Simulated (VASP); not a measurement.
Here is a VASP 6.6.1 calculation.

INCAR

```
PREC     = Accurate       # precision mode
ENCUT    = 600            # plane-wave cutoff, eV
EDIFF    = 1E-6           # SCF threshold, eV
ISMEAR   = 0              # smearing method
SIGMA    = 0.05           # smearing width, eV
LREAL    = False          # projectors in reciprocal space
LASPH    = True           # aspherical terms in the spheres
NELM     = 100            # most SCF steps
ALGO     = Normal         # electronic algorithm
ISIF     = 4              # what is computed and relaxed
LWAVE    = False          # write WAVECAR
LCHARG   = False          # write CHGCAR
GGA      = PE             # functional
IBRION   = 2              # ionic algorithm
NSW      = 60             # ionic steps
EDIFFG   = -0.01          # ionic threshold
```

The input KPOINTS:

```
regular mesh
0
Gamma
  6 6 4
```

File POSCAR:

```
AcCl2
1.0
    4.1234394767      0.0000000001      0.0000000000
   -2.0617197384      3.5710033377      0.0000000000
    0.0000000000      0.0000000000      7.7878674681
Ac Cl
1 2
Direct
    0.0000000000      0.0000000000      0.0000000000
    0.3333333333      0.6666666667      0.2359069866
    0.6666666667      0.3333333333      0.7640930134
```

Potentials or basis: VASP PAW PBE potentials, release 64 (Ac, Cl).

The run is started by

```console
$ cat potpaw_PBE.64/Ac/POTCAR potpaw_PBE.64/Cl/POTCAR > POTCAR
$ mpirun -np 1 vasp_std > vasp.out
```

**Question.** Estimate the band gap on the k mesh.

**Answer.** Zero (an odd number of electrons rules out a gap without spin polarisation).

Final structure:
```
CELL_PARAMETERS angstrom
4.12597 0.00000 0.00000
-2.06298 3.57319 0.00000
0.00000 0.00000 7.77833
ATOMIC_POSITIONS crystal
Ac 0.00000 0.00000 0.00000
Cl 0.33333 0.66667 0.23550
Cl 0.66667 0.33333 0.76450
```

Caveat: spin-orbit coupling is left out, which moves the levels of the heavy elements; an odd number of electrons without spin polarisation forces a metal; a magnetic or distorted state may lie lower.

Cost: the PBE cell relaxation behind this (3 atoms in its input) took 95 s of wall time on one MPI rank of Intel Xeon Platinum 8488C (Sapphire Rapids). The host was shared, so the time is rough.
